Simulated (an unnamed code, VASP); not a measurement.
## BP: VASP beside the unnamed code

```
CELL_PARAMETERS angstrom
-0.02268 2.26832 2.26832
2.26832 -0.02268 2.26832
2.24563 2.24563 0.00000
ATOMIC_POSITIONS crystal
B 0.99923 0.99923 0.00077
P 0.25077 0.25077 0.24923
```

Change from the starting cell: shear_xy strain -2.0%.

Alike in both runs: task single point; functional HSE06; k mesh 6 × 6 × 6; no spin polarisation.

```csv
,VASP,unnamed code
version,VASP 6.6.1,unnamed code
potentials or method,"VASP PAW PBE potentials, release 64 (B, P)","plane waves, PAW"
plane-wave cutoff (eV),520,420
occupations,"gaussian, width 0.01 eV",fixed
valence electrons in the cell,8,8
```

The unnamed code gave:

- gap on the k mesh at the Fermi level (eV): 1.88
- pressure (GPa): -1.3
- traceless stress, the component that is largest in VASP (GPa): 3.93
- rms of the force components (eV/Å): 0.003

**Question.** What did VASP give for the same quantities?

**Answer.** gap on the k mesh at the Fermi level (eV): 1.87; pressure (GPa): -1.8; traceless stress, the component that is largest in VASP (GPa): 3.93; rms of the force components (eV/Å): 0.002.

Atom by atom the forces differ by 0.001 eV/Å (rms over components). The unnamed code's warnings: stress exchange threshold loose, stress scf threshold loose.

Time and hardware:

|  | VASP | unnamed code |
| --- | --- | --- |
| wall time | not given | 22 s |
| run on | 1 core | 2 threads |
| processor | Intel Xeon Platinum 8259CL (Skylake/Cascade Lake) | not recorded |
| launch command | `mpirun -np 1 vasp_std > vasp.out` | `dft run input.yaml --threads 2 --pin off --max-ram 2211MiB --backend cpu --events-out ev --progress --plain --runs-dir out` |

Each run was timed once on a host shared with other jobs, which can slow it. A time includes anything else that the run computed. The unnamed code was a development build. These times show the scale of the cost.
